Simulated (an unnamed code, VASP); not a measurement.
# K: VASP beside the unnamed code

INCAR

```
SYSTEM = K
ALGO = Normal ; EDIFF = 1E-6
ENCUT = 500 ; GGA = PE
GGA_COMPAT = .FALSE. ; ISIF = 2
ISMEAR = 0 ; LASPH = .TRUE.
LCHARG = .FALSE. ; LREAL = .FALSE.
LUSENCCL = .FALSE. ; LWAVE = .FALSE.
NBANDS = 36 ; NELM = 120
PREC = Accurate ; SIGMA = 0.15
```

The input KPOINTS:

```
k-points
0
G
  13 9 5
  0 0 0
```

Contents of POSCAR:

```
K
1.0
    0.2276712823     -4.6471577322     -0.6543226467
    0.9958545339      1.0039531477     -6.5386572807
   14.9622654566     -0.6509035656      2.0665175434
K
6
Direct
    0.2613664502      0.2507477063      0.7002608267
    0.2511890232      0.2499856200      0.0778052290
    0.2562777367      0.2503666631      0.3890330278
    0.7640781350      0.7511575857      0.8559404132
    0.7539007080      0.7503954994      0.2334848155
    0.7589894215      0.7507765425      0.5447126143
```

Input for the unnamed code:

```yaml
crystal:
  lattice:
    - [0.2276712823, -4.6471577322, -0.6543226467]
    - [0.9958545339, 1.0039531477, -6.5386572807]
    - [14.9622654566, -0.6509035656, 2.0665175434]
  atoms:
    - { symbol: K, position: [0.2613664502, 0.2507477063, 0.7002608267] }
    - { symbol: K, position: [0.2511890232, 0.24998562, 0.077805229] }
    - { symbol: K, position: [0.2562777367, 0.2503666631, 0.3890330278] }
    - { symbol: K, position: [0.764078135, 0.7511575857, 0.8559404132] }
    - { symbol: K, position: [0.753900708, 0.7503954994, 0.2334848155] }
    - { symbol: K, position: [0.7589894215, 0.7507765425, 0.5447126143] }
basis:
  ecutwfc: 420
kpoints:
  mp_grid: { grid: [13, 9, 5] }
hamiltonian:
  xc: pbe
scf:
  occupations: { method: gaussian, width: 0.15 }
output:
  forces: true
  stress: true
  eigenvalues: true
```

Alike in both runs: task single point; functional PBE; k mesh 13 × 9 × 5; occupations gaussian, width 0.15 eV; no spin polarisation.

|  | VASP | unnamed code |
| --- | --- | --- |
| version | VASP 6.6.1 | unnamed code |
| potentials or method | VASP PAW PBE potentials, release 64 (K_sv), cutoff 500 eV | scalar-relativistic, plane waves, PAW |
| valence electrons in the cell | 54 | 54 |

|  | VASP | unnamed code | unnamed code less VASP |
| --- | --- | --- | --- |
| gap on the k mesh at the Fermi level (eV) | none | none | - |
| pressure (GPa) | -0.1 | -0.1 | +0.01 |
| traceless stress, the component that is largest in VASP (GPa) | -0.10 | -0.10 | 0.000 |
| rms of the force components (eV/Å) | 0.040 | 0.040 | -0.0002 |

Atom by atom the forces differ by 0.000 eV/Å (rms over components). A gap of «none» marks a metal or a gap that the smearing closes. The functional is the same, so the differences come from potentials, cutoffs and numerics.

Time and hardware:

- unnamed code: 114 s of wall time on 2 threads of an Arm Neoverse V1, started by `dft run input.yaml --threads 2 --pin off --max-ram 5120MiB --backend cpu --events-out ev --progress --plain --runs-dir out`.

Each time is that of a single run on a shared host, so it is rough. A run may also have computed things that aren't shown. The unnamed code was a development build.
